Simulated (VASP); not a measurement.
# Pb (Fm-3m) in VASP: further runs

The runs below take Pb through single point, relaxation of cell and atoms, with PBE+D4.

Program: VASP 6.6.1. These are calculated values, not measurements. Logs are shortened: lines on timing, memory, paths and dates and some standing lists are left out, and cuts for length are marked.

## 1. The cell of the first run

The structure is cubic, space group Fm-3m (No. 225). Conventional cell: a = 4.960 Å, b = 4.960 Å, c = 4.960 Å, α = 90.00°, β = 90.00°, γ = 90.00°. Within 4.6 Å of Pb (site symmetry m-3m) lie 12 Pb at 3.51 Å.

## 2. Single point, PBE+D4

The input, INCAR:

```
ALGO     = Normal         # electronic algorithm
EDIFF    = 1E-6           # SCF threshold, eV
ENCUT    = 500            # plane-wave cutoff, eV
GGA      = PE             # functional
GGA_COMPAT= F            
ISIF     = 2              # what is computed and relaxed
ISMEAR   = 0              # smearing method
IVDW     = 13             # dispersion correction
LASPH    = T              # aspherical terms in the spheres
LCHARG   = F              # write CHGCAR
LREAL    = F              # projectors in reciprocal space
LWAVE    = F              # write WAVECAR
NBANDS   = 13             # bands
NELM     = 120            # most SCF steps
PREC     = Accurate       # precision mode
SIGMA    = 0.1            # smearing width, eV
```

The input, KPOINTS:

```
k-points
0
Gamma
  14 14 14
```

The input, POSCAR:

```
Pb
1.0
    0.0000000000      2.4800268881      2.4800268881
    2.4800268881      0.0000000000      2.4800268881
    2.4800268881      2.4800268881      0.0000000000
Pb
1
Direct
    0.0000000000      0.0000000000      0.0000000000
```

Potentials or basis: VASP PAW PBE potentials, release 64 (Pb_d).

Command:

```bash
$ cat potpaw_PBE.64/Pb_d/POTCAR > POTCAR
$ mpirun -np 1 vasp_std > vasp.out
```

OUTCAR:

```text
EDIFF = 1E-6
   ENCUT = 500
   GGA = PE
   ISIF = 2
   ISMEAR = 0
   IVDW = 13
   LASPH = T
   LREAL = F
   NELM = 120
   PREC = Accurate

 ion  position               nearest neighbor table
   1  0.000  0.000  0.000-

  LATTYP: Found a face centered cubic cell.
 ALAT       =     4.9600537762

  Lattice vectors:

 A1 = (   0.0000000000,   2.4800268881,   2.4800268881)
 A2 = (   2.4800268881,   0.0000000000,   2.4800268881)
 A3 = (   2.4800268881,   2.4800268881,   0.0000000000)

Analysis of symmetry for initial positions (statically):
=====================================================================
 Subroutine PRICEL returns:
 Original cell was already a primitive cell.

 Routine SETGRP: Setting up the symmetry group for a
 face centered cubic supercell.

 Subroutine GETGRP returns: Found 48 space group operations
 (whereof 48 operations were pure point group operations)
 out of a pool of 48 trial point group operations.

The static configuration has the point symmetry O_h .

Analysis of symmetry for dynamics (positions and initial velocities):
=====================================================================
 Subroutine PRICEL returns:
 Original cell was already a primitive cell.

 Routine SETGRP: Setting up the symmetry group for a
 face centered cubic supercell.

 Subroutine GETGRP returns: Found 48 space group operations
 (whereof 48 operations were pure point group operations)
 out of a pool of 48 trial point group operations.

The dynamic configuration has the point symmetry O_h .

 Subroutine INISYM returns: Found 48 space group operations
 (whereof 48 operations are pure point group operations),
 and found     1 'primitive' translations

----------------------------------------------------------------------------------------

                                     Primitive cell

  volume of cell :      30.5070

  direct lattice vectors                    reciprocal lattice vectors
     0.000000000  2.480026888  2.480026888    -0.201610717  0.201610717  0.201610717
     2.480026888  0.000000000  2.480026888     0.201610717 -0.201610717  0.201610717
     2.480026888  2.480026888  0.000000000     0.201610717  0.201610717 -0.201610717

  length of vectors
     3.507287660  3.507287660  3.507287660     0.349200006  0.349200006  0.349200006

  position of ions in fractional coordinates (direct lattice)
     0.000000000  0.000000000  0.000000000

  ion indices of the primitive-cell ions
   primitive index   ion index
                 1           1

----------------------------------------------------------------------------------------

 KPOINTS: k-points

Automatic generation of k-mesh.
 Grid dimensions read from file:
 generate k-points for:   14   14   14

 Generating k-lattice:

  Cartesian coordinates                     Fractional coordinates (reciprocal lattice)
    -0.014400766  0.014400766  0.014400766     0.071428571  0.000000000  0.000000000
     0.014400766 -0.014400766  0.014400766     0.000000000  0.071428571  0.000000000
     0.014400766  0.014400766 -0.014400766     0.000000000  0.000000000  0.071428571

  Length of vectors
     0.024942858  0.024942858  0.024942858

  Shift w.r.t. Gamma in fractional coordinates (k-lattice)
     0.000000000  0.000000000  0.000000000

 Subroutine IBZKPT returns following result:
 ===========================================

 Found    104 irreducible k-points:

 Following reciprocal coordinates:
            Coordinates               Weight
  0.000000  0.000000  0.000000      1.000000
  0.071429  0.000000  0.000000      8.000000
  0.142857  0.000000  0.000000      8.000000
  0.214286  0.000000  0.000000      8.000000
  0.285714  0.000000  0.000000      8.000000
  0.357143  0.000000  0.000000      8.000000
[... 16 lines left out ...]
  0.214286  0.142857  0.000000     24.000000
  0.285714  0.142857  0.000000     24.000000
 [... further k-points ...]
   k-points           NKPTS =    104   k-points in BZ     NKDIM =    104   number of bands    NBANDS=     13
   number of dos      NEDOS =    301   number of ions     NIONS =      1
   total plane-waves  NPLWV =  21952
   dimension x,y,z NGX =    28 NGY =   28 NGZ =   28
   dimension x,y,z NGXF=    56 NGYF=   56 NGZF=   56
   ions per type =               1
   NGX,Y,Z   is equivalent  to a cutoff of  13.27, 13.27, 13.27 a.u.
   NGXF,Y,Z  is equivalent  to a cutoff of  26.54, 26.54, 26.54 a.u.
 SYSTEM =  unknown system
   PREC   = accura    normal or accurate (medium, high low for compatibility)
   ISTART =      0    job   : 0-new  1-cont  2-samecut
   ICHARG =      2    charge: 1-file 2-atom 10-const
   ISPIN  =      1    spin polarized calculation?
   LNONCOLLINEAR =      F non collinear calculations
   LSORBIT =      F    spin-orbit coupling
   LASPH  =      T    aspherical Exc in radial PAW
   ENCUT  =  500.0 eV  36.75 Ry    6.06 a.u.   6.39  6.39  6.39*2*pi/ulx,y,z
   NELM   =    120;   NELMIN=  2; NELMDL= -5     # of ELM steps
   EDIFF  = 0.1E-05   stopping-criterion for ELM
   LREAL  =      F    real-space projection
   EDIFFG = 0.1E-04   stopping-criterion for IOM
   NSW    =      0    number of steps for IOM
   IBRION =     -1    ionic relax: 0-MD 1-quasi-New 2-CG
   NFREE  =      0    steps in history (QN), initial steepest desc. (CG)
   ISIF   =      2    stress and relaxation
   ISYM   =      2    0-nonsym 1-usesym 2-fastsym
   POTIM  = 0.5000    time-step for ionic-motion
   TEBEG  =    0.0;   TEEND  =   0.0 temperature during run
   PSTRESS=    0.0 pullay stress
   NELECT =      14.0000    total number of electrons
   NUPDOWN=      -1.0000    fix difference up-down
   EMIN   =  10.00;   EMAX   =-10.00  energy-range for DOS
   EFERMI =   0.00;   METHOD = LEGACY
   ISMEAR =     0;   SIGMA  =   0.10  broadening in eV -4-tet -1-fermi 0-gaus
   EFERMI_NEDOS =   21; number of points for ismear=-14 and -15
   IALGO  =     38    algorithm
   IMIX   =      4    mixing-type and parameters
     AMIX     =   0.40;   BMIX     =  1.00
     AMIX_MAG =   1.60;   BMIX_MAG =  1.00
  volume/ion in A,a.u.               =      30.51       205.87
  Fermi-wavevector in a.u.,A,eV,Ry     =   1.262751  2.386254 21.695042  1.594541
  Thomas-Fermi vector in A             =   2.396143
   LORBIT       =      0    0 simple, 1 ext, 2 COOP (PROOUT), +10 PAW based schemes
   GGA     = PE    functional components
   LHFCALC =     F    Hartree Fock is set to
   AEXX    =    0.0000 exact exchange contribution
   IVDW    =    13    specifies the selected vdW correction
   LEPSILON=     F    determine dielectric tensor
   LRPA    =     F    only Hartree local field effects (RPA)
 non-spin polarized calculation
 Gauss-broadening in eV      SIGMA  =   0.10
  energy-cutoff  :      500.00
  volume of cell :       30.51
 maximum number of plane-waves:       785
 NGX is ok and might be reduce to    28

 number of electron      14.0000000 magnetization

 Free energy of the ion-electron system (eV)
  ---------------------------------------------------
  ext. energy  EPLUGINS =         0.00000000
  ---------------------------------------------------
  free energy    TOTEN  =        -3.55908233 eV

  energy without entropy =       -3.55691296  energy(sigma->0) =       -3.55799765

 E-fermi :   7.2496     XC(G=0): -10.1558

 val. band max:        7.1083181398   @ k =   0.3571   0.1429   0.0714
 cond. band min:       7.2507516309   @ k =   0.3571   0.2143   0.0000
 fundamental gap:      0.1424334912
 Fermi energy:         7.2495607475

 k-point     1 :       0.0000    0.0000    0.0000
  band No.  band energies     occupation
      1      -9.8534      2.00000
      2      -9.8534      2.00000
      3      -9.8534      2.00000
      4      -9.7159      2.00000
      5      -9.7159      2.00000
      6      -4.4990      2.00000
      7      14.5847      0.00000
      8      14.5847      0.00000
      9      14.5847      0.00000
     10      16.9736      0.00000
     11      18.4765      0.00000
     12      19.6541      0.00000
     13      19.6541      0.00000

 k-point     2 :       0.0714    0.0000    0.0000
  band No.  band energies     occupation
      1      -9.8536      2.00000
      2      -9.8461      2.00000
      3      -9.8461      2.00000
      4      -9.7165      2.00000
      5      -9.7165      2.00000
      6      -4.4013      2.00000
      7      13.3964      0.00000
      8      14.4616      0.00000
      9      14.4616      0.00000
     10      16.7393      0.00000
     11      19.0126      0.00000
     12      19.8731      0.00000
     13      19.8731      0.00000

 k-point     3 :       0.1429    0.0000    0.0000
  band No.  band energies     occupation
      1      -9.8547      2.00000
      2      -9.8296      2.00000
      3      -9.8296      2.00000
      4      -9.7139      2.00000
      5      -9.7139      2.00000
      6      -4.1083      2.00000
      7      11.2390      0.00000
      8      14.1490      0.00000
      9      14.1490      0.00000
     10      16.4480      0.00000
     11      19.8393      0.00000
     12      20.3175      0.00000
     13      20.3723      0.00000
[... 305 lines left out ...]
 k-point    23 :       0.2143    0.1429    0.0000
  band No.  band energies     occupation
      1      -9.8930      2.00000
      2      -9.7838      2.00000
      3      -9.7766      2.00000
      4      -9.7537      2.00000
      5      -9.6778      2.00000
      6      -3.6215      2.00000
      7      10.4649      0.00000
      8      12.3317      0.00000
      9      12.6379      0.00000
     10      15.8164      0.00000
     11      16.8258      0.00000
     12      21.3445      0.00000
     13      22.2909      0.00000

 k-point    24 :       0.2857    0.1429    0.0000
  band No.  band energies     occupation
      1      -9.8935      2.00000
      2      -9.7966      2.00000
      3      -9.7689      2.00000
      4      -9.7277      2.00000
      5      -9.6480      2.00000
      6      -3.0761      2.00000
      7       8.4451      0.00000
      8      11.9178      0.00000
      9      12.1568      0.00000
     10      15.6316      0.00000
     11      17.2199      0.00000
     12      20.9075      0.00000
     13      21.6000      0.00000

 [... further k-points ...]

------------------------ aborting loop because EDIFF is reached ----------------------------------------

  DFT-D4 for vdW energy calculation

  Edisp (eV):   -0.42830

  FORCE on cell =-STRESS in cart. coord.  units (eV):
  Direction    XX          YY          ZZ          XY          YZ          ZX
  --------------------------------------------------------------------------------------
  -------------------------------------------------------------------------------------
  Total      -0.01109    -0.01109    -0.01109    -0.00000     0.00000    -0.00000
  in kB      -0.58243    -0.58243    -0.58243    -0.00000     0.00000    -0.00000
  external pressure =       -0.58 kB  Pullay stress =        0.00 kB

 VOLUME and BASIS-vectors are now :
 -----------------------------------------------------------------------------
  energy-cutoff  :      500.00
  volume of cell :       30.51
      direct lattice vectors                 reciprocal lattice vectors
     0.000000000  2.480026888  2.480026888    -0.201610717  0.201610717  0.201610717
     2.480026888  0.000000000  2.480026888     0.201610717 -0.201610717  0.201610717
     2.480026888  2.480026888  0.000000000     0.201610717  0.201610717 -0.201610717

 POSITION                                       TOTAL-FORCE (eV/Angst)
 -----------------------------------------------------------------------------------
      0.00000      0.00000      0.00000         0.000000      0.000000     -0.000000
 -----------------------------------------------------------------------------------
    total drift:                               -0.000000     -0.000000     -0.000000

  FREE ENERGIE OF THE ION-ELECTRON SYSTEM (eV)
  ---------------------------------------------------
  free  energy   TOTEN  =        -3.9873796700 eV

  energy  without entropy=       -3.9852103085  energy(sigma->0) =       -3.98629499
```

Run time: 38 s. Hardware: 1 thread of Intel Xeon 8481C, shared host; peak memory 0.18 GiB.

Results:

```yaml
Free_energy: -3.9874 eV
Pressure: -0.1 GPa
Band_gap_on_the_k_mesh: zero (bands 7 and 8 overlap by 8.92 eV)
Dispersion_energy_per_atom: -0.428 eV
```

Caveat: spin-orbit coupling is left out, which moves the levels of the heavy elements.

## 3. Relaxation of cell and atoms, PBE+D4

This run uses another cell than the first one, of 29.96 Å³/atom.

The input, INCAR:

```
SYSTEM = Pb
PREC     = Accurate       ! precision mode
ENCUT    = 500            ! plane-wave cutoff, eV
EDIFF    = 1E-7           ! SCF threshold, eV
ISMEAR   = 0              ! smearing method
SIGMA    = 0.1            ! smearing width, eV
LREAL    = .FALSE.        ! projectors in reciprocal space
LASPH    = .TRUE.         ! aspherical terms in the spheres
NELM     = 120            ! most SCF steps
ALGO     = Normal         ! electronic algorithm
ISIF     = 3              ! what is computed and relaxed
LWAVE    = .FALSE.        ! write WAVECAR
LCHARG   = .FALSE.        ! write CHGCAR
GGA      = PE             ! functional
IVDW     = 13             ! dispersion correction
IBRION   = 2              ! ionic algorithm
NSW      = 100            ! ionic steps
EDIFFG   = -0.002         ! ionic threshold
GGA_COMPAT= .FALSE.      
NELMIN   = 4
```

The input, KPOINTS:

```
regular mesh
0
G
  14 14 14
  0 0 0
```

The input, POSCAR:

```
Pb
1.0
    0.0000000000      2.4650000000      2.4650000000
    2.4650000000      0.0000000000      2.4650000000
    2.4650000000      2.4650000000      0.0000000000
Pb
1
Direct
    0.0000000000      0.0000000000      0.0000000000
```

Potentials or basis: VASP PAW PBE potentials, release 64 (Pb_d).

Command:

```bash
$ cat potpaw_PBE.64/Pb_d/POTCAR > POTCAR
$ mpirun -np 1 vasp_std > vasp.out
```

OUTCAR:

```text
SYSTEM = Pb
   PREC = Accurate
   ENCUT = 500
   EDIFF = 1E-7
   ISMEAR = 0
   LREAL = .FALSE.
   LASPH = .TRUE.
   NELM = 120
   ISIF = 3
   GGA = PE
   IVDW = 13
   IBRION = 2
   NSW = 100
   EDIFFG = -0.002
   NELMIN = 4

 ion  position               nearest neighbor table
   1  0.000  0.000  0.000-

  LATTYP: Found a face centered cubic cell.
 ALAT       =     4.9300000000

  Lattice vectors:

 A1 = (   0.0000000000,   2.4650000000,   2.4650000000)
 A2 = (   2.4650000000,   0.0000000000,   2.4650000000)
 A3 = (   2.4650000000,   2.4650000000,   0.0000000000)

Analysis of symmetry for initial positions (statically):
=====================================================================
 Subroutine PRICEL returns:
 Original cell was already a primitive cell.

 Routine SETGRP: Setting up the symmetry group for a
[... 250 lines left out ...]
  ext. energy  EPLUGINS =         0.00000000
  ---------------------------------------------------
  free energy    TOTEN  =        -3.55826865 eV

  energy without entropy =       -3.55610619  energy(sigma->0) =       -3.55718742

 E-fermi :   7.2660     XC(G=0): -10.1624

 val. band max:        7.1251649553   @ k =   0.3571   0.1429   0.0714
 cond. band min:       7.2684677417   @ k =   0.3571   0.2143   0.0000
 fundamental gap:      0.1433027863
 Fermi energy:         7.2660077210

 k-point     1 :       0.0000    0.0000    0.0000
  band No.  band energies     occupation
      1      -9.8387      2.00000
      2      -9.8387      2.00000
      3      -9.8387      2.00000
      4      -9.7007      2.00000
      5      -9.7007      2.00000
      6      -4.4928      2.00000
      7      14.6113      0.00000
      8      14.6113      0.00000
      9      14.6113      0.00000
     10      16.9900      0.00000
     11      18.5100      0.00000
[... 309 lines left out ...]
 k-point    24 :       0.2857    0.1429    0.0000
  band No.  band energies     occupation
      1      -9.8790      2.00000
      2      -9.7817      2.00000
      3      -9.7539      2.00000
      4      -9.7125      2.00000
      5      -9.6324      2.00000
      6      -3.0676      2.00000
      7       8.4641      0.00000
      8      11.9394      0.00000
      9      12.1801      0.00000
     10      15.6509      0.00000
     11      17.2419      0.00000

 [... further k-points ...]

------------------------ aborting loop because EDIFF is reached ----------------------------------------

  DFT-D4 for vdW energy calculation

  Edisp (eV):   -0.42888
[... 24 lines left out ...]
  FREE ENERGIE OF THE ION-ELECTRON SYSTEM (eV)
  ---------------------------------------------------
  free  energy   TOTEN  =        -3.9871495649 eV

  energy  without entropy=       -3.9849871033  energy(sigma->0) =       -3.98606833

 reached required accuracy - stopping structural energy minimisation
```

Wall time 40 s (1 thread of Intel Xeon 8481C, shared host); peak memory 0.19 GiB.

What came out:

| Property | Result |
| --- | --- |
| Free energy | -3.9871 eV |
| Relaxed volume | 30.46 Å³/atom |
| Relaxed cell | a = 3.506 Å, b = 3.506 Å, c = 3.506 Å, α = 60.00°, β = 60.00°, γ = 60.00° |
| Space group after relaxing (to 0.1 Å) | Fm-3m (No. 225) |
| Energy gained by relaxing | 1.3 meV/atom |
| Ionic steps | 3 |
| Pressure after relaxing | 0.0 GPa |
| Band gap on the k mesh | zero (bands 7 and 8 overlap by 8.93 eV) |
| Dispersion energy per atom | -0.429 eV |

Step by step:
```tsv
step	energy change (eV)	largest force (eV/Å)	pressure (GPa)	volume (Å³)
1	0.0000	0.0000	0.80	29.96
2	-0.0011	0.0000	-0.21	30.61
3	-0.0013	0.0000	0.00	30.46
```

Final structure:
```yaml
crystal:
  lattice:
    - [0.00000, 2.47887, 2.47887]
    - [2.47887, 0.00000, 2.47887]
    - [2.47887, 2.47887, 0.00000]
  atoms:
    - { symbol: Pb, position: [0.00000, 0.00000, 0.00000] }
```

Levels at points of the mesh, in eV from the Fermi level:
```tsv
k point	band 4	band 5	band 6	band 7	band 8	band 9	band 10	band 11
(0.00, 0.00, 0.00)	-16.97	-16.97	-11.76	7.35	7.35	7.35	9.72	11.24
(0.50, 0.00, 0.00)	-16.83	-16.83	-8.16	-4.22	5.52	5.52	9.20	9.39
(0.50, 0.50, 0.00)	-16.80	-16.80	-6.76	-3.29	2.01	2.01	5.33	6.60
```

Caveat: spin-orbit coupling is left out, which moves the levels of the heavy elements.

The gap in the log of VASP goes by the Fermi energy; the results here count the filled bands.